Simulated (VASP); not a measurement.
Write the native input for VASP 6.6.1 that does the following.

| Quantity | Value |
| --- | --- |
| Task | single point |
| Functional | PBE |
| Dispersion | D3(BJ) |
| Potentials or basis | VASP PAW PBE potentials, release 64 (C, H, S) |
| Cutoff | 520 eV |
| k mesh | 1 × 1 × 1 |
| Occupations | fermi-dirac, width 0.02 eV |
| Spin | no spin polarisation |
| Dipole correction | no |
| Further INCAR settings | LREAL = Auto; ALGO = Normal; EDIFF = 1e-06; NBANDS = 66 |

The structure of H4CS lies in POSCAR:

```
H4CS
1.0
    9.2357460000      0.0000000000      0.0000000000
    0.0000000000      9.2357460000      0.0000000000
    0.0000000000      0.0000000000      9.2357460000
C H S
6 24 6
Direct
    0.1460196069      0.9284577553      0.2753865254
    0.0739842780      0.9468428430      0.3991664561
    0.9662781978      0.2743146033      0.1796498085
    0.8478578774      0.3413368016      0.1205641645
    0.2973446866      0.3008636227      0.4696859355
    0.2579975673      0.4055979885      0.3790922791
    0.1184311478      1.0064698618      0.1849769364
    0.2485993010      0.8727069800      0.2632164202
   -0.0373223776      0.9982409651      0.3930814035
    0.1047018833      0.8772978382      0.4895543901
    0.9472975978      0.2500501854      0.2950276025
    1.0746289471      0.2432180357      0.1577674397
    0.7517963357      0.3700296652      0.1942452727
    0.8213088580      0.3618873884     -0.0003681349
    0.2268576897      0.2154130267      0.5118265487
    0.4214277872      0.2795875937      0.4705413077
    0.1453158196      0.4300248188      0.3561271607
    0.3277482945      0.4634059880      0.3067429529
    0.7015351007      1.0119702296      0.6093173199
    0.6272259978      0.8339662005      0.6773139928
    1.0248224670      0.3384675152      0.7342774476
    0.8644564283      0.4755977481      0.6523024778
    0.2693123003      0.4985845215      0.6973340324
    0.3076416350      0.6808762389      0.7829903508
    0.5432371137      0.6355956519      0.4615869687
    0.6617440540      0.7818318087      0.3662833517
    0.2725822040      0.0298730606      0.7845170276
    0.1550605658      0.2120348481      0.8385137486
    0.6576187782      1.0918446653      0.1073221373
    0.5340012599      0.9784158204      0.0119643827
    0.5924589091      0.9902069632      0.7074360858
    0.9017354960      0.3371249058      0.6488701617
    0.2289907063      0.6317952010      0.6662049823
    0.6915738046      0.6483829243      0.4280542146
    0.1771594845      0.0678992255      0.8829606184
    0.5594350473      1.0092200457      0.1537396113
```

One way to write it, as run:

INCAR

```
PREC = Accurate
ENCUT = 520
EDIFF = 1E-6
ISMEAR = -1
SIGMA = 0.02
LREAL = Auto
LASPH = T
NELM = 120
ALGO = Normal
ISIF = 2
LWAVE = F
LCHARG = F
GGA = PE
IVDW = 12
NBANDS = 66
GGA_COMPAT = F
```

KPOINTS

```
Automatic mesh
0
Gamma
  1 1 1
```

Potentials or basis: VASP PAW PBE potentials, release 64 (C, H, S).

The run is started by

```console
$ cat potpaw_PBE.64/C/POTCAR potpaw_PBE.64/H/POTCAR potpaw_PBE.64/S/POTCAR > POTCAR
$ mpirun -np 1 vasp_gam > vasp.out
```

It gave:

```json
{"Pressure": "-1.0 GPa", "Largest force": "3.396 eV/Å", "Band gap on the k mesh": "3.88 eV", "Dispersion energy per atom": "-0.037 eV"}
```

Caveat: the k points lie up to 0.68 Å⁻¹ apart.

It took 2.3 min on 1 thread of Intel Xeon 8481C, on a shared host, peak memory 0.68 GiB.
